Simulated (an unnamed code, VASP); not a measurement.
**One calculation of TaPAu3, two programs**

```
CELL_PARAMETERS angstrom
6.81835 0.00000 0.00000
-3.40918 5.90487 0.00000
0.00000 0.00000 4.61434
ATOMIC_POSITIONS crystal
Ta 0.33333 0.66667 0.75000
Ta 0.66667 0.33333 0.25000
P 0.00000 0.00000 0.50000
P 0.00000 0.00000 0.00000
Au 0.19561 0.39122 0.25000
Au 0.80439 0.19561 0.75000
Au 0.80439 0.60878 0.75000
Au 0.19561 0.80439 0.25000
Au 0.60878 0.80439 0.25000
Au 0.39122 0.19561 0.75000
```

Alike in both runs: functional PBE; k mesh 6 × 6 × 8; occupations gaussian, width 0.1 eV; no spin polarisation.

The unnamed code relaxed the structure, and its values are those at the end. VASP's run is a single point on that final structure, the one shown.

|  | VASP | unnamed code |
| --- | --- | --- |
| version | VASP 6.6.1 | unnamed code |
| potentials or method | VASP PAW PBE potentials, release 64 (Ta_pv, P, Au) | scalar-relativistic, plane waves, PAW |
| plane-wave cutoff (eV) | 520 | 420 |
| valence electrons in the cell | 98 | 150 |

VASP gave:

```
gap on the k mesh at the Fermi level (eV) : none
pressure (GPa)                            : -0.2
```

Task: Which values does the unnamed code return?

Result: gap on the k mesh at the Fermi level (eV): none; pressure (GPa): 0.0.

A gap of «none» marks a metal or a gap that the smearing closes. With one functional, cell and mesh, what is left measures potentials, basis and numerics. VASP's potentials hold 98 valence electrons a cell and the unnamed code's 150, so a difference there can come from the potentials and not from the codes.

Neither program's run includes spin-orbit coupling.

Cost of the runs:

|  | unnamed code | VASP |
| --- | --- | --- |
| wall time | 270 s | not given |
| run on | 1 thread | 1 core |
| processor | Arm Neoverse V1 | Intel Xeon 6975P-C (Granite Rapids) |
| launch command | `dft run input.yaml --threads 1 --pin off --max-ram 2560MiB --backend cpu --events-out ev --progress --plain --runs-dir out` | `mpirun -np 1 vasp_std > vasp.out` |

Each run was timed once on a shared host, so it is rough. The unnamed code's time covers its whole relaxation, of 6 steps. The unnamed code was a development build.
